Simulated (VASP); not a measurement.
Wanted: the native input for a VASP 6.6.1 run.

| Quantity | Value |
| --- | --- |
| Task | single point |
| Functional | LDA |
| Potentials or basis | VASP PAW LDA potentials, release 64 (Ta_pv, Si) |
| Cutoff | 520 eV |
| k mesh | 10 × 10 × 10 |
| Occupations | fermi-dirac, width 0.15 eV |
| Spin | no spin polarisation |
| Dipole correction | no |
| Further INCAR settings | ALGO = Fast; EDIFF = 1e-07; NBANDS = 35 |

The structure of Ta2Si lies in POSCAR:

```
Ta2Si
1.0
   -3.0157765227      3.0157765227      2.4768517092
    3.0157765227     -3.0157765227      2.4768517092
    3.0157765227      3.0157765227     -2.4768517092
Ta Si
4 2
Direct
    0.6620680240      0.8379319760      0.5000000000
    0.8379319760      0.3379319760      0.1758639520
    0.3379319760      0.1620680240      0.5000000000
    0.1620680240      0.6620680240      0.8241360480
    0.2500000000      0.2500000000      0.0000000000
    0.7500000000      0.7500000000      0.0000000000
```

These files were run (other wordings do the same):

INCAR

```
PREC = Accurate
ENCUT = 520
EDIFF = 1E-7
ISMEAR = -1
SIGMA = 0.15
LREAL = False
LASPH = True
NELM = 60
ALGO = Fast
ISIF = 2
LWAVE = False
LCHARG = True
LELF = True
LVHAR = True
NBANDS = 35
```

KPOINTS

```
regular mesh
0
Gamma
  10 10 10
```

Potentials or basis: VASP PAW LDA potentials, release 64 (Ta_pv, Si).

The run is started by

```console
$ cat potpaw_LDA.64/Ta_pv/POTCAR potpaw_LDA.64/Si/POTCAR > POTCAR
$ mpirun -np 1 vasp_std > vasp.out
```

It gave:

| Property | Result |
| --- | --- |
| Pressure | 9.0 GPa |
| Largest force | 0.008 eV/Å |
| Band gap on the k mesh | zero (bands 26 and 27 overlap by 0.79 eV) |

Caveat: the cell stands under pressure; spin-orbit coupling is left out, which moves the levels of the heavy elements.

Run time: 4.8 min on 1 thread of Intel(R) Xeon(R) 6975P-C (Granite Rapids) (shared host), peak memory 0.37 GiB.
